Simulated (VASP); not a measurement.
# Ca (P6_3/mmc) in VASP: notebook

The runs below take Ca through single point, relaxation of cell and atoms, with PBEsol.

All numbers are computed with VASP 6.6.1; they aren't measurements. Logs are shortened: lines on timing, memory, paths and dates and some standing lists are left out, and cuts for length are marked.

**1. The cell of the first run**

The structure is hexagonal, space group P6_3/mmc (No. 194). The conventional cell has a = 3.854 Å, b = 3.854 Å, c = 6.340 Å, α = 90.00°, β = 90.00°, γ = 120.00°. Within 5.1 Å of Ca (site symmetry -6m2) lie 12 Ca at 3.85 to 3.87 Å.

This isn't the form of Ca at room conditions, which is fcc.

**2. Single point, PBEsol**

File INCAR:

```
SYSTEM = Ca
ALGO = Normal ; EDIFF = 1E-6
ENCUT = 520 ; GGA = PS
ISIF = 2 ; ISMEAR = 0
LASPH = .TRUE. ; LCHARG = .FALSE.
LREAL = .FALSE. ; LWAVE = .FALSE.
NBANDS = 17 ; NELM = 60
PREC = Accurate ; SIGMA = 0.1
```

File KPOINTS:

```
k-points
0
G
  12 12 8
  0 0 0
```

File POSCAR:

```
Ca
1.0
    3.8536567503      0.0000000000      0.0000000000
   -1.9268283752      3.3373646432      0.0000000000
    0.0000000000      0.0000000000      6.3401854547
Ca
2
Direct
    0.3333333333      0.6666666667      0.2500000000
    0.6666666667      0.3333333333      0.7500000000
```

Potentials or basis: VASP PAW PBE potentials, release 64 (Ca_sv).

Command:

```console
$ cat potpaw_PBE.64/Ca_sv/POTCAR > POTCAR
$ mpirun -np 1 vasp_std > vasp.out
```

OUTCAR:

```text
SYSTEM = Ca
   EDIFF = 1E-6
   ENCUT = 520
   GGA = PS
   ISIF = 2
   ISMEAR = 0
   LASPH = .TRUE.
   LREAL = .FALSE.
   NELM = 60
   PREC = Accurate

 ion  position               nearest neighbor table
   1  0.333  0.667  0.250-
   2  0.667  0.333  0.750-

  LATTYP: Found a hexagonal cell.
 ALAT       =     3.8536567503
 C/A-ratio  =     1.6452387604

  Lattice vectors:

 A1 = (   3.8536567503,   0.0000000000,   0.0000000000)
 A2 = (  -1.9268283752,   3.3373646432,   0.0000000000)
 A3 = (   0.0000000000,   0.0000000000,   6.3401854547)

Analysis of symmetry for initial positions (statically):
=====================================================================
 Subroutine PRICEL returns:
 Original cell was already a primitive cell.

 Routine SETGRP: Setting up the symmetry group for a
 hexagonal supercell.

 Subroutine GETGRP returns: Found 24 space group operations
 (whereof 12 operations were pure point group operations)
 out of a pool of 24 trial point group operations.

The static configuration has the point symmetry D_3d.
 The point group associated with its full space group is D_6h.

Analysis of symmetry for dynamics (positions and initial velocities):
=====================================================================
 Subroutine PRICEL returns:
 Original cell was already a primitive cell.

 Routine SETGRP: Setting up the symmetry group for a
 hexagonal supercell.

 Subroutine GETGRP returns: Found 24 space group operations
 (whereof 12 operations were pure point group operations)
 out of a pool of 24 trial point group operations.

The dynamic configuration has the point symmetry D_3d.
 The point group associated with its full space group is D_6h.

 Subroutine INISYM returns: Found 24 space group operations
 (whereof 12 operations are pure point group operations),
 and found     1 'primitive' translations

----------------------------------------------------------------------------------------

                                     Primitive cell

  volume of cell :      81.5415

  direct lattice vectors                    reciprocal lattice vectors
     3.853656750  0.000000000  0.000000000     0.259493791  0.149818810  0.000000000
    -1.926828375  3.337364643  0.000000000     0.000000000  0.299637620  0.000000000
     0.000000000  0.000000000  6.340185455     0.000000000  0.000000000  0.157724093

  length of vectors
     3.853656750  3.853656750  6.340185455     0.299637620  0.299637620  0.157724093

  position of ions in fractional coordinates (direct lattice)
     0.333333333  0.666666667  0.250000000
     0.666666667  0.333333333  0.750000000

  ion indices of the primitive-cell ions
   primitive index   ion index
                 1           1
                 2           2

----------------------------------------------------------------------------------------

 KPOINTS: k-points

Automatic generation of k-mesh.
 Grid dimensions read from file:
 generate k-points for:   12   12    8

 Generating k-lattice:

  Cartesian coordinates                     Fractional coordinates (reciprocal lattice)
     0.021624483  0.012484901  0.000000000     0.083333333 -0.000000000  0.000000000
     0.000000000  0.024969802  0.000000000     0.000000000  0.083333333  0.000000000
     0.000000000  0.000000000  0.019715512     0.000000000  0.000000000  0.125000000

  Length of vectors
     0.024969802  0.024969802  0.019715512

  Shift w.r.t. Gamma in fractional coordinates (k-lattice)
     0.000000000  0.000000000  0.000000000

 Subroutine IBZKPT returns following result:
 ===========================================

 Found     95 irreducible k-points:

 Following reciprocal coordinates:
            Coordinates               Weight
  0.000000  0.000000  0.000000      1.000000
  0.083333  0.000000  0.000000      6.000000
  0.166667  0.000000  0.000000      6.000000
  0.250000  0.000000  0.000000      6.000000
  0.333333  0.000000  0.000000      6.000000
  0.416667  0.000000  0.000000      6.000000
[... 16 lines left out ...]
  0.250000  0.000000  0.125000     12.000000
  0.333333  0.000000  0.125000     12.000000
 [... further k-points ...]
   k-points           NKPTS =     95   k-points in BZ     NKDIM =     95   number of bands    NBANDS=     17
   number of dos      NEDOS =    301   number of ions     NIONS =      2
   total plane-waves  NPLWV =  43200
   dimension x,y,z NGX =    30 NGY =   30 NGZ =   48
   dimension x,y,z NGXF=    60 NGYF=   60 NGZF=   96
   ions per type =               2
   NGX,Y,Z   is equivalent  to a cutoff of  12.94, 12.94, 12.59 a.u.
   NGXF,Y,Z  is equivalent  to a cutoff of  25.88, 25.88, 25.17 a.u.
 SYSTEM =  Ca
   PREC   = accura    normal or accurate (medium, high low for compatibility)
   ISTART =      0    job   : 0-new  1-cont  2-samecut
   ICHARG =      2    charge: 1-file 2-atom 10-const
   ISPIN  =      1    spin polarized calculation?
   LNONCOLLINEAR =      F non collinear calculations
   LSORBIT =      F    spin-orbit coupling
   LASPH  =      T    aspherical Exc in radial PAW
   ENCUT  =  520.0 eV  38.22 Ry    6.18 a.u.   7.17  7.17 11.79*2*pi/ulx,y,z
   NELM   =     60;   NELMIN=  2; NELMDL= -5     # of ELM steps
   EDIFF  = 0.1E-05   stopping-criterion for ELM
   LREAL  =      F    real-space projection
   EDIFFG = 0.1E-04   stopping-criterion for IOM
   NSW    =      0    number of steps for IOM
   IBRION =     -1    ionic relax: 0-MD 1-quasi-New 2-CG
   NFREE  =      0    steps in history (QN), initial steepest desc. (CG)
   ISIF   =      2    stress and relaxation
   ISYM   =      2    0-nonsym 1-usesym 2-fastsym
   POTIM  = 0.5000    time-step for ionic-motion
   TEBEG  =    0.0;   TEEND  =   0.0 temperature during run
   PSTRESS=    0.0 pullay stress
   NELECT =      20.0000    total number of electrons
   NUPDOWN=      -1.0000    fix difference up-down
   EMIN   =  10.00;   EMAX   =-10.00  energy-range for DOS
   EFERMI =   0.00;   METHOD = LEGACY
   ISMEAR =     0;   SIGMA  =   0.10  broadening in eV -4-tet -1-fermi 0-gaus
   EFERMI_NEDOS =   21; number of points for ismear=-14 and -15
   IALGO  =     38    algorithm
   IMIX   =      4    mixing-type and parameters
     AMIX     =   0.40;   BMIX     =  1.00
     AMIX_MAG =   1.60;   BMIX_MAG =  1.00
  volume/ion in A,a.u.               =      40.77       275.13
  Fermi-wavevector in a.u.,A,eV,Ry     =   1.024767  1.936529 14.288133  1.050148
  Thomas-Fermi vector in A             =   2.158572
   LORBIT       =      0    0 simple, 1 ext, 2 COOP (PROOUT), +10 PAW based schemes
   GGA     = PS    functional components
   LHFCALC =     F    Hartree Fock is set to
   AEXX    =    0.0000 exact exchange contribution
   IVDW    =     0    specifies the selected vdW correction
   LEPSILON=     F    determine dielectric tensor
   LRPA    =     F    only Hartree local field effects (RPA)
 non-spin polarized calculation
 Gauss-broadening in eV      SIGMA  =   0.10
  energy-cutoff  :      520.00
  volume of cell :       81.54
 maximum number of plane-waves:      2226
 NGX is ok and might be reduce to    30

 number of electron      20.0000000 magnetization

 Free energy of the ion-electron system (eV)
  ---------------------------------------------------
  ext. energy  EPLUGINS =         0.00000000
  ---------------------------------------------------
  free energy    TOTEN  =        -4.26590872 eV

  energy without entropy =       -4.25645885  energy(sigma->0) =       -4.26118378

 E-fermi :   2.0899     XC(G=0):  -7.9198

 val. band max:        2.0895890595   @ k =   0.2500   0.0833   0.0000
 cond. band min:       2.1497366496   @ k =   0.0000   0.0000   0.1250
 fundamental gap:      0.0601475901
 Fermi energy:         2.0898577316

 k-point     1 :       0.0000    0.0000    0.0000
  band No.  band energies     occupation
      1     -39.7229      2.00000
      2     -39.7070      2.00000
      3     -20.8629      2.00000
      4     -20.7340      2.00000
      5     -20.7340      2.00000
      6     -20.7128      2.00000
[... 9 lines left out ...]
     16       4.7102      0.00000
     17       5.1403      0.00000

 k-point     2 :       0.0833    0.0000    0.0000
  band No.  band energies     occupation
      1     -39.7219      2.00000
      2     -39.7065      2.00000
      3     -20.8593      2.00000
      4     -20.7422      2.00000
      5     -20.7365      2.00000
      6     -20.7215      2.00000
[... 9 lines left out ...]
     16       4.7907      0.00000
     17       5.0301      0.00000

 k-point     3 :       0.1667    0.0000    0.0000
  band No.  band energies     occupation
      1     -39.7191      2.00000
      2     -39.7051      2.00000
      3     -20.8492      2.00000
      4     -20.7651      2.00000
      5     -20.7447      2.00000
      6     -20.7435      2.00000
[... 9 lines left out ...]
     16       4.7552      0.00000
     17       5.0098      0.00000

 k-point     4 :       0.2500    0.0000    0.0000
  band No.  band energies     occupation
      1     -39.7152      2.00000
      2     -39.7034      2.00000
      3     -20.8341      2.00000
      4     -20.7965      2.00000
      5     -20.7758      2.00000
      6     -20.7528      2.00000
[... 9 lines left out ...]
     16       5.0357      0.00000
     17       5.0971      0.00000
[... 343 lines left out ...]
      1     -39.7186      2.00000
      2     -39.7057      2.00000
      3     -20.8449      2.00000
      4     -20.7636      2.00000
      5     -20.7476      2.00000
      6     -20.7426      2.00000
[... 9 lines left out ...]
     16       4.8810      0.00000
     17       5.0379      0.00000

 k-point    23 :       0.2500    0.0000    0.1250
  band No.  band energies     occupation
      1     -39.7148      2.00000
      2     -39.7039      2.00000
      3     -20.8332      2.00000
      4     -20.7927      2.00000
      5     -20.7785      2.00000
      6     -20.7517      2.00000
[... 9 lines left out ...]
     16       5.1050      0.00000
     17       5.1166      0.00000

 k-point    24 :       0.3333    0.0000    0.1250
  band No.  band energies     occupation
      1     -39.7107      2.00000
      2     -39.7023      2.00000
      3     -20.8356      2.00000
      4     -20.8120      2.00000
      5     -20.8024      2.00000
      6     -20.7607      2.00000
[... 9 lines left out ...]
     16       5.4218      0.00000
     17       5.5587      0.00000

 [... further k-points ...]

------------------------ aborting loop because EDIFF is reached ----------------------------------------

  FORCE on cell =-STRESS in cart. coord.  units (eV):
  Direction    XX          YY          ZZ          XY          YZ          ZX
  --------------------------------------------------------------------------------------
  -------------------------------------------------------------------------------------
  Total       -0.0034357     -0.0034357      0.0058915      0.0000000      0.0000000      0.0000000
  in kB       -0.0675068     -0.0675068      0.1157601      0.0000000      0.0000000      0.0000000
  external PRESSURE =      -0.0064178 kB  Pullay stress =       0.0000000 kB

 VOLUME and BASIS-vectors are now :
 -----------------------------------------------------------------------------
  energy-cutoff  :      520.00
  volume of cell :       81.54
      direct lattice vectors                 reciprocal lattice vectors
     3.853656750  0.000000000  0.000000000     0.259493791  0.149818810  0.000000000
    -1.926828375  3.337364643  0.000000000     0.000000000  0.299637620  0.000000000
     0.000000000  0.000000000  6.340185455     0.000000000  0.000000000  0.157724093

 POSITION                                       TOTAL-FORCE (eV/Angst)
 -----------------------------------------------------------------------------------
     -0.00000      2.22491      1.58505         0.000000     -0.000000      0.000000
      1.92683      1.11245      4.75514        -0.000000      0.000000     -0.000000
 -----------------------------------------------------------------------------------
    total drift:                               -0.000000      0.000000     -0.000000

  FREE ENERGIE OF THE ION-ELECTRON SYSTEM (eV)
  ---------------------------------------------------
  free  energy   TOTEN  =        -4.2659087162 eV

  energy  without entropy=       -4.2564588468  energy(sigma->0) =       -4.26118378
```

Run time: 58 s. Hardware: 1 thread of Intel Xeon 6975P-C (Granite Rapids), shared host; peak memory 0.26 GiB.

Results:

* Free energy: -4.2659 eV
* Pressure: 0.0 GPa
* Band gap on the k mesh: zero (bands 10 and 11 overlap by 0.46 eV)

Caveat: the PAW data sets were made with another functional, which shifts forces and pressure a little.

**3. Relaxation of cell and atoms, PBEsol**

File INCAR:

```
PREC = Accurate
ENCUT = 600
EDIFF = 1E-7
ISMEAR = 0
SIGMA = 0.1
LREAL = False
LASPH = True
NELM = 60
ALGO = Fast
ISIF = 3
LWAVE = False
LCHARG = False
GGA = PS
IBRION = 2
NSW = 100
EDIFFG = -0.005
```

File KPOINTS:

```
Automatic mesh
0
Gamma
  12 12 8
```

File POSCAR:

```
Ca
1.0
    3.8536567503      0.0000000000      0.0000000000
   -1.9268283752      3.3373646433      0.0000000000
    0.0000000000      0.0000000000      6.3401854547
Ca
2
Direct
    0.3333333333      0.6666666667      0.2500000000
    0.6666666667      0.3333333333      0.7500000000
```

Potentials or basis: VASP PAW PBE potentials, release 64 (Ca_sv).

Command:

```console
$ cat potpaw_PBE.64/Ca_sv/POTCAR > POTCAR
$ mpirun -np 1 vasp_std > vasp.out
```

It took 1.9 min on 1 thread of Intel Xeon 6975P-C (Granite Rapids), shared host; peak memory 0.3 GiB.

Results (log left out):

```
Free energy                           : -4.2662 eV
Relaxed volume                        : 40.81 Å³/atom
Relaxed cell                          : a = 3.854 Å, b = 3.854 Å, c = 6.343 Å, α = 90.00°, β = 90.00°, γ = 120.00°
Space group after relaxing (to 0.1 Å) : P6_3/mmc (No. 194)
Energy gained by relaxing             : 0.0 meV/atom
Ionic steps                           : 2
Pressure after relaxing               : 0.0 GPa
Band gap on the k mesh                : zero (bands 10 and 11 overlap by 0.46 eV)
```

Final structure:
```
Ca
1.0
     3.85448    0.00000    0.00000
    -1.92724    3.33807    0.00000
     0.00000    0.00000    6.34292
Ca
2
Direct
  0.33333 0.66667 0.25000
  0.66667 0.33333 0.75000
```

Levels at points of the mesh, in eV from the Fermi level:
| k point | band 7 | band 8 | band 9 | band 10 | band 11 | band 12 | band 13 | band 14 |
| --- | --- | --- | --- | --- | --- | --- | --- | --- |
| (0.00, 0.00, 0.00) | -22.80 | -22.80 | -4.16 | -1.11 | -0.22 | 2.27 | 2.30 | 2.30 |
| (0.50, 0.00, 0.00) | -22.83 | -22.83 | -1.16 | -0.71 | 0.16 | 0.33 | 1.37 | 1.92 |
| (0.00, 0.00, 0.50) | -22.82 | -22.82 | -3.12 | -3.12 | 1.36 | 1.36 | 2.29 | 2.29 |
| (0.50, 0.00, 0.50) | -22.84 | -22.84 | -0.74 | -0.74 | 0.10 | 0.10 | 1.43 | 1.43 |

Caveat: the PAW data sets were made with another functional, which shifts forces and pressure a little.

The gap in the log of VASP goes by the Fermi energy; the results here count the filled bands.